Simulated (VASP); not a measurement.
InSe: electric field gradients with PBEsol

InSe:

```
In Se
1.0
     4.05000    0.00000    0.00000
    -2.02500    3.50740    0.00000
     0.00000    0.00000   16.93000
In Se
4 4
Direct
  0.33333 0.66667 0.16729
  0.66667 0.33333 0.66729
  0.33333 0.66667 0.33271
  0.66667 0.33333 0.83271
  0.33333 0.66667 0.59180
  0.66667 0.33333 0.09180
  0.33333 0.66667 0.90820
  0.66667 0.33333 0.40820
```

| Item | Value |
| --- | --- |
| Program | VASP 6.6.1 |
| Task | electric field gradients |
| Functional | PBEsol |
| Potentials or basis | VASP PAW PBE potentials, release 64 (In_d, Se) |
| Cutoff | 520 eV |
| k mesh | 13 × 13 × 3 |
| Occupations | fermi-dirac, width 0.05 eV |
| Spin | no spin polarisation |
| Dipole correction | no |
| Further INCAR settings | ALGO = Normal; EDIFF = 1e-08; NBANDS = 48 |

The pressure is -1.1 GPa. The largest force is 0.139 eV/Å, the band gap on the k mesh is 0.24 eV and the largest electric field gradient by atom is In -104.7; Se -68.1 V/Å².

Forces on the atoms (eV/Å):
```
In   0.000  0.000 -0.028
In   0.000  0.000 -0.028
In   0.000  0.000  0.028
In   0.000  0.000  0.028
Se   0.000  0.000  0.139
Se   0.000  0.000  0.139
Se   0.000  0.000 -0.139
Se   0.000  0.000 -0.139
```

Stress tensor (GPa, compression positive):
```
-1.19  0.00  0.00
 0.00 -1.19  0.00
 0.00  0.00 -0.89
```

Levels at points of the mesh, in eV from the valence-band top:
```csv
k point,band 35,band 36,band 37,band 38,band 39,band 40,band 41,band 42
"(0.00, 0.00, 0.00)",-1.19,-1.11,-1.11,0.00,0.24,1.56,1.96,1.97
```

Electric field gradients, principal values (V/Å²):
```csv
atom,least,middle,greatest (by size)
1 In,52.369,52.370,-104.739
2 In,52.369,52.370,-104.739
3 In,52.369,52.370,-104.739
4 In,52.369,52.370,-104.739
5 Se,34.071,34.071,-68.142
6 Se,34.071,34.071,-68.142
7 Se,34.071,34.071,-68.142
8 Se,34.071,34.071,-68.142
```

It took 5.7 min on 1 thread of Intel(R) Xeon(R) 6975P-C (Granite Rapids) (shared host), peak memory 0.55 GiB.

Caveat: without QUAD_EFG the Cq values of the log hold for a quadrupole moment of 1 mb, not for the nuclei; the PAW data sets were made with another functional, which shifts forces and pressure a little; spin-orbit coupling is left out, which moves the levels of the heavy elements; this functional lacks dispersion, which binds layers or chains, so the pressure and a relaxed spacing across them are unreliable. A k mesh can miss the band edges.
